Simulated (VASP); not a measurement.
# MnO (Fm-3m) in VASP: notebook

MnO is run at these levels: PBE; tasks: single point.

Everything below comes from runs of VASP 6.6.1. Logs are shortened: lines on timing, memory, paths and dates and some standing lists are left out, and cuts for length are marked.

### Step 1. The cell of the first run

It takes space group Fm-3m (No. 225, cubic). The conventional cell has a = 4.444 Å, b = 4.444 Å, c = 4.444 Å, α = 90.00°, β = 90.00°, γ = 90.00°. Mn (site symmetry m-3m) has 6 O at 2.22 Å within 2.9 Å. Within 2.9 Å of O (site symmetry m-3m) lie 6 Mn at 2.22 Å.

### Step 2. Single point, PBE, collinear spin, ferromagnetic start

INCAR

```
PREC = Accurate ; ENCUT = 600
EDIFF = 1E-6 ; ISMEAR = 0
SIGMA = 0.05 ; LREAL = False
LASPH = True ; NELM = 200
ALGO = Normal ; ISIF = 2
LWAVE = False ; LCHARG = False
ISPIN = 2 ; MAGMOM = 2.5 0
LORBIT = 11 ; NUPDOWN = 2.5
LMAXMIX = 4 ; GGA = PE
NBANDS = 20 ; GGA_COMPAT = False
```

KPOINTS

```
Automatic mesh
0
Gamma
  7 7 7
```

POSCAR

```
MnO
1.0
    0.0000000000      2.2220003300      2.2220003300
    2.2220003300      0.0000000000      2.2220003300
    2.2220003300      2.2220003300      0.0000000000
Mn O
1 1
Direct
    0.0000000000      0.0000000000      0.0000000000
    0.5000000000      0.5000000000      0.5000000000
```

Potentials or basis: VASP PAW PBE potentials, release 64 (Mn_pv, O).

Command:

```
> cat potpaw_PBE.64/Mn_pv/POTCAR potpaw_PBE.64/O/POTCAR > POTCAR
> mpirun -np 1 vasp_std > vasp.out
```

OUTCAR:

```text
PREC = Accurate
   ENCUT = 600
   EDIFF = 1E-6
   ISMEAR = 0
   LREAL = False
   LASPH = True
   NELM = 200
   ISIF = 2
   ISPIN = 2
   LORBIT = 11
   NUPDOWN = 2.5
   GGA = PE

 ion  position               nearest neighbor table
   1  0.000  0.000  0.000-   2 2.22   2 2.22   2 2.22   2 2.22   2 2.22   2 2.22
   2  0.500  0.500  0.500-   1 2.22   1 2.22   1 2.22   1 2.22   1 2.22   1 2.22

  LATTYP: Found a face centered cubic cell.
 ALAT       =     4.4440006600

  Lattice vectors:

 A1 = (   0.0000000000,   2.2220003300,   2.2220003300)
 A2 = (   2.2220003300,   0.0000000000,   2.2220003300)
 A3 = (   2.2220003300,   2.2220003300,   0.0000000000)

Analysis of symmetry for initial positions (statically):
=====================================================================
 Subroutine PRICEL returns:
 Original cell was already a primitive cell.

 Routine SETGRP: Setting up the symmetry group for a
 face centered cubic supercell.

 Subroutine GETGRP returns: Found 48 space group operations
 (whereof 48 operations were pure point group operations)
 out of a pool of 48 trial point group operations.

The static configuration has the point symmetry O_h .

Analysis of symmetry for dynamics (positions and initial velocities):
=====================================================================
 Subroutine PRICEL returns:
 Original cell was already a primitive cell.

 Routine SETGRP: Setting up the symmetry group for a
 face centered cubic supercell.

 Subroutine GETGRP returns: Found 48 space group operations
 (whereof 48 operations were pure point group operations)
 out of a pool of 48 trial point group operations.

The dynamic configuration has the point symmetry O_h .

Analysis of structural, dynamic, and magnetic symmetry:
=====================================================================
 Subroutine PRICEL returns:
 Original cell was already a primitive cell.

 Routine SETGRP: Setting up the symmetry group for a
 face centered cubic supercell.

 Subroutine GETGRP returns: Found 48 space group operations
 (whereof 48 operations were pure point group operations)
 out of a pool of 48 trial point group operations.

The overall configuration has the point symmetry O_h .

 Subroutine INISYM returns: Found 48 space group operations
 (whereof 48 operations are pure point group operations),
 and found     1 'primitive' translations

----------------------------------------------------------------------------------------

                                     Primitive cell

  volume of cell :      21.9413

  direct lattice vectors                    reciprocal lattice vectors
     0.000000000  2.222000330  2.222000330    -0.225022469  0.225022469  0.225022469
     2.222000330  0.000000000  2.222000330     0.225022469 -0.225022469  0.225022469
     2.222000330  2.222000330  0.000000000     0.225022469  0.225022469 -0.225022469

  length of vectors
     3.142383002  3.142383002  3.142383002     0.389750349  0.389750349  0.389750349

  position of ions in fractional coordinates (direct lattice)
     0.000000000  0.000000000  0.000000000
     0.500000000  0.500000000  0.500000000

  ion indices of the primitive-cell ions
   primitive index   ion index
                 1           1
                 2           2

----------------------------------------------------------------------------------------

 KPOINTS: Automatic mesh

Automatic generation of k-mesh.
 Grid dimensions read from file:
 generate k-points for:    7    7    7

 Generating k-lattice:

  Cartesian coordinates                     Fractional coordinates (reciprocal lattice)
    -0.032146067  0.032146067  0.032146067     0.142857143  0.000000000  0.000000000
     0.032146067 -0.032146067  0.032146067     0.000000000  0.142857143  0.000000000
     0.032146067  0.032146067 -0.032146067     0.000000000  0.000000000  0.142857143

  Length of vectors
     0.055678621  0.055678621  0.055678621

  Shift w.r.t. Gamma in fractional coordinates (k-lattice)
     0.000000000  0.000000000  0.000000000

 Subroutine IBZKPT returns following result:
 ===========================================

 Found     20 irreducible k-points:

 Following reciprocal coordinates:
            Coordinates               Weight
  0.000000  0.000000  0.000000      1.000000
  0.142857  0.000000  0.000000      8.000000
  0.285714  0.000000  0.000000      8.000000
  0.428571  0.000000  0.000000      8.000000
  0.142857  0.142857  0.000000      6.000000
  0.285714  0.142857  0.000000     24.000000
[... 12 lines left out ...]
 -0.428571  0.428571  0.142857     24.000000
 -0.285714  0.428571  0.142857     24.000000
   k-points           NKPTS =     20   k-points in BZ     NKDIM =     20   number of bands    NBANDS=     20
   number of dos      NEDOS =    301   number of ions     NIONS =      2
   total plane-waves  NPLWV =  21952
   dimension x,y,z NGX =    28 NGY =   28 NGZ =   28
   dimension x,y,z NGXF=    56 NGYF=   56 NGZF=   56
   ions per type =               1   1
   NGX,Y,Z   is equivalent  to a cutoff of  14.81, 14.81, 14.81 a.u.
   NGXF,Y,Z  is equivalent  to a cutoff of  29.63, 29.63, 29.63 a.u.
 SYSTEM =  unknown system
   PREC   = accura    normal or accurate (medium, high low for compatibility)
   ISTART =      0    job   : 0-new  1-cont  2-samecut
   ICHARG =      2    charge: 1-file 2-atom 10-const
   ISPIN  =      2    spin polarized calculation?
   LNONCOLLINEAR =      F non collinear calculations
   LSORBIT =      F    spin-orbit coupling
   LASPH  =      T    aspherical Exc in radial PAW
   ENCUT  =  600.0 eV  44.10 Ry    6.64 a.u.   6.28  6.28  6.28*2*pi/ulx,y,z
   NELM   =    200;   NELMIN=  2; NELMDL= -5     # of ELM steps
   EDIFF  = 0.1E-05   stopping-criterion for ELM
   LREAL  =      F    real-space projection
   EDIFFG = 0.1E-04   stopping-criterion for IOM
   NSW    =      0    number of steps for IOM
   IBRION =     -1    ionic relax: 0-MD 1-quasi-New 2-CG
   NFREE  =      0    steps in history (QN), initial steepest desc. (CG)
   ISIF   =      2    stress and relaxation
   ISYM   =      2    0-nonsym 1-usesym 2-fastsym
   POTIM  = 0.5000    time-step for ionic-motion
   TEBEG  =    0.0;   TEEND  =   0.0 temperature during run
   PSTRESS=    0.0 pullay stress
   NELECT =      19.0000    total number of electrons
   NUPDOWN=       2.5000    fix difference up-down
   EMIN   =  10.00;   EMAX   =-10.00  energy-range for DOS
   EFERMI =   0.00;   METHOD = LEGACY
   ISMEAR =     0;   SIGMA  =   0.05  broadening in eV -4-tet -1-fermi 0-gaus
   EFERMI_NEDOS =   21; number of points for ismear=-14 and -15
   IALGO  =     38    algorithm
   IMIX   =      4    mixing-type and parameters
     AMIX     =   0.40;   BMIX     =  1.00
     AMIX_MAG =   1.60;   BMIX_MAG =  1.00
  volume/ion in A,a.u.               =      10.97        74.03
  Fermi-wavevector in a.u.,A,eV,Ry     =   1.560409  2.948746 33.128523  2.434878
  Thomas-Fermi vector in A             =   2.663626
   LORBIT       =     11    0 simple, 1 ext, 2 COOP (PROOUT), +10 PAW based schemes
   GGA     = PE    functional components
   LHFCALC =     F    Hartree Fock is set to
   AEXX    =    0.0000 exact exchange contribution
   IVDW    =     0    specifies the selected vdW correction
   LEPSILON=     F    determine dielectric tensor
   LRPA    =     F    only Hartree local field effects (RPA)
 spin polarized calculation
 Gauss-broadening in eV      SIGMA  =   0.05
  energy-cutoff  :      600.00
  volume of cell :       21.94
 maximum number of plane-waves:       748
 NGX is ok and might be reduce to    28

 number of electron      18.9999996 magnetization       2.4999999

 Free energy of the ion-electron system (eV)
  ---------------------------------------------------
  ext. energy  EPLUGINS =         0.00000000
  ---------------------------------------------------
  free energy    TOTEN  =       -15.27979846 eV

  energy without entropy =      -15.27309426  energy(sigma->0) =      -15.27644636

 E-fermi :   7.9711     XC(G=0): -11.9923

 val. band max:        7.8950049898   @ k =  -0.1429   0.1429   0.0000
 cond. band min:       6.6731447782   @ k =  -0.2857   0.1429   0.0000
 fundamental gap:     -1.2218602116
 Fermi energy:         6.6660833457

 spin component 1

 k-point     1 :       0.0000    0.0000    0.0000
  band No.  band energies     occupation
      1     -42.2210      1.00000
      2     -42.2210      1.00000
      3     -42.2210      1.00000
      4     -13.0532      1.00000
      5       3.4076      1.00000
      6       3.4076      1.00000
[... 12 lines left out ...]
     19      27.6381      0.00000
     20      27.6381      0.00000
[... 415 lines left out ...]
 k-point    20 :      -0.2857    0.4286    0.1429
  band No.  band energies     occupation
      1     -42.2644      1.00000
      2     -42.2615      1.00000
      3     -42.2420      1.00000
      4     -12.0807      1.00000
      5       0.7802      1.00000
      6       0.8775      1.00000
[... 12 lines left out ...]
     19      33.7203      0.00000
     20      34.2700      0.00000
 Fermi energy:         7.9711033368

 spin component 2

 k-point     1 :       0.0000    0.0000    0.0000
  band No.  band energies     occupation
      1     -39.5610      1.00000
      2     -39.5610      1.00000
      3     -39.5609      1.00000
      4     -13.0693      1.00000
      5       3.3588      1.00000
      6       3.3588      1.00000
[... 12 lines left out ...]
     19      28.8213      0.00000
     20      28.8213      0.00000
[... 415 lines left out ...]
 k-point    20 :      -0.2857    0.4286    0.1429
  band No.  band energies     occupation
      1     -39.6110      1.00000
      2     -39.6077      1.00000
      3     -39.5850      1.00000
      4     -12.1192      1.00000
      5       0.9997      1.00000
      6       1.0215      1.00000
[... 12 lines left out ...]
     19      34.2447      0.00000
     20      34.4496      0.00000

------------------------ aborting loop because EDIFF is reached ----------------------------------------

  FORCE on cell =-STRESS in cart. coord.  units (eV):
  Direction    XX          YY          ZZ          XY          YZ          ZX
  --------------------------------------------------------------------------------------
  -------------------------------------------------------------------------------------
  Total       -3.7049671     -3.7049671     -3.7049671      0.0000000     -0.0000000      0.0000000
  in kB     -270.5406823   -270.5406823   -270.5406823      0.0000000     -0.0000000      0.0000000
  external PRESSURE =    -270.5406823 kB  Pullay stress =       0.0000000 kB

 VOLUME and BASIS-vectors are now :
 -----------------------------------------------------------------------------
  energy-cutoff  :      600.00
  volume of cell :       21.94
      direct lattice vectors                 reciprocal lattice vectors
     0.000000000  2.222000330  2.222000330    -0.225022469  0.225022469  0.225022469
     2.222000330  0.000000000  2.222000330     0.225022469 -0.225022469  0.225022469
     2.222000330  2.222000330  0.000000000     0.225022469  0.225022469 -0.225022469

 POSITION                                       TOTAL-FORCE (eV/Angst)
 -----------------------------------------------------------------------------------
      0.00000      0.00000      0.00000         0.000000      0.000000     -0.000000
      2.22200      2.22200      2.22200        -0.000000     -0.000000      0.000000
 -----------------------------------------------------------------------------------
    total drift:                                0.000000      0.000000      0.000000

  FREE ENERGIE OF THE ION-ELECTRON SYSTEM (eV)
  ---------------------------------------------------
  free  energy   TOTEN  =       -15.2797984630 eV

  energy  without entropy=      -15.2730942595  energy(sigma->0) =      -15.27644636

 total charge

# of ion       s       p       d       tot
------------------------------------------
    1        0.188   6.152   5.055  11.395
    2        1.556   3.356   0.000   4.911
--------------------------------------------------
tot          1.743   9.508   5.055  16.306

 magnetization (x)

# of ion       s       p       d       tot
------------------------------------------
    1        0.014   0.008   2.464   2.486
    2        0.008  -0.042   0.000  -0.034
--------------------------------------------------
tot          0.022  -0.034   2.464   2.453
```

Run time: 32 s. Hardware: 1 thread of Intel Xeon 8481C, shared host; peak memory 0.18 GiB.

Results:

```
Free energy                                           : -15.2798 eV
Pressure                                              : -27.1 GPa
Net moment                                            : 2.50 μB per cell
Site moments                                          : Mn +2.49; O -0.03 μB
Valence electrons inside the program's atomic spheres : Mn 11.39; O 4.91
```

Caveat: the cell stands under tension; the total moment is fixed, so each spin has its own Fermi level and the state may be an excited one; a cell with one magnetic atom can't hold antiferromagnetic order, which such compounds often take.

### Step 3. Single point, PBE, collinear spin, ferromagnetic start

INCAR

```
SYSTEM = MnO
PREC = Accurate
ENCUT = 600
EDIFF = 1E-6
ISMEAR = 0
SIGMA = 0.05
LREAL = .FALSE.
LASPH = .TRUE.
NELM = 200
ALGO = Normal
ISIF = 2
LWAVE = .FALSE.
LCHARG = .TRUE.
ISPIN = 2
MAGMOM = 1.25 0
LORBIT = 11
NUPDOWN = 1.25
LMAXMIX = 4
GGA = PE
LELF = .TRUE.
LVHAR = .TRUE.
NBANDS = 20
GGA_COMPAT = .FALSE.
```

KPOINTS

```
regular mesh
0
G
  7 7 7
  0 0 0
```

POSCAR is that of step 2.

Potentials or basis: VASP PAW PBE potentials, release 64 (Mn_pv, O).

Command:

```
> cat potpaw_PBE.64/Mn_pv/POTCAR potpaw_PBE.64/O/POTCAR > POTCAR
> mpirun -np 1 vasp_std > vasp.out
```

Run time: 36 s. Hardware: 1 thread of Intel Xeon 8481C, shared host; peak memory 0.18 GiB.

The run converged. Its results:

```
Free energy                                           : -14.6977 eV
Pressure                                              : -27.0 GPa
Net moment                                            : 1.25 μB per cell
Site moments                                          : Mn +1.19; O +0.04 μB
Valence electrons inside the program's atomic spheres : Mn 11.40; O 4.91
```

Caveat: the cell stands under tension; the total moment is fixed, so each spin has its own Fermi level and the state may be an excited one; a cell with one magnetic atom can't hold antiferromagnetic order, which such compounds often take.
